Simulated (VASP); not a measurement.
A run of VASP 6.6.1 is set up as follows.

The input INCAR:

```
PREC = Accurate
ENCUT = 680
EDIFF = 1E-7
ISMEAR = -1
SIGMA = 0.05
LREAL = F
LASPH = T
NELM = 200
ALGO = Normal
ISIF = 3
LWAVE = F
LCHARG = F
ISPIN = 2
MAGMOM = 4 0
LORBIT = 11
LMAXMIX = 4
LDAU = T
LDAUTYPE = 2
LDAUL = 2 -1
LDAUU = 4.5 0
LDAUJ = 0 0
LDAUPRINT = 1
GGA = PE
IBRION = 2
NSW = 60
EDIFFG = -0.01
GGA_COMPAT = F
NELMIN = 4
```

KPOINTS

```
Automatic mesh
0
Gamma
  9 9 9
```

The input POSCAR:

```
MnS
1.0
    0.0000000000      2.6045000000      2.6045000000
    2.6045000000      0.0000000000      2.6045000000
    2.6045000000      2.6045000000      0.0000000000
Mn S
1 1
Direct
    0.0000000000      0.0000000000      0.0000000000
    0.5000000000      0.5000000000      0.5000000000
```

Potentials or basis: VASP PAW PBE potentials, release 64 (Mn_sv, S).

Command:

```console
$ cat potpaw_PBE.64/Mn_sv/POTCAR potpaw_PBE.64/S/POTCAR > POTCAR
$ mpirun -np 1 vasp_std > vasp.out
```

**Question.** Estimate the site moments.

**Answer.** Mn +4.49; S +0.08 μB.

**Question.** Estimate the space group after relaxing (to 0.1 Å).

**Answer.** Fm-3m (No. 225).

**Question.** Estimate the relaxed volume.

**Answer.** 18.48 Å³/atom.

**Question.** Estimate the net moment.

**Answer.** 5.00 μB per cell.

Final structure:
```
Mn S
1.0
     0.00000    2.64395    2.64395
     2.64395    0.00000    2.64395
     2.64395    2.64395    0.00000
Mn S
1 1
Direct
  0.00000 0.00000 0.00000
  0.50000 0.50000 0.50000
```

Caveat: a cell with one magnetic atom can't hold antiferromagnetic order, which such compounds often take. Zero-point motion and thermal expansion aren't in these numbers.

Time and hardware: the PBE+U cell relaxation behind this (2 atoms in its input) needed 68 s of wall time on one MPI rank of Intel Xeon Platinum 8559C (Emerald Rapids). The host was shared with other jobs.
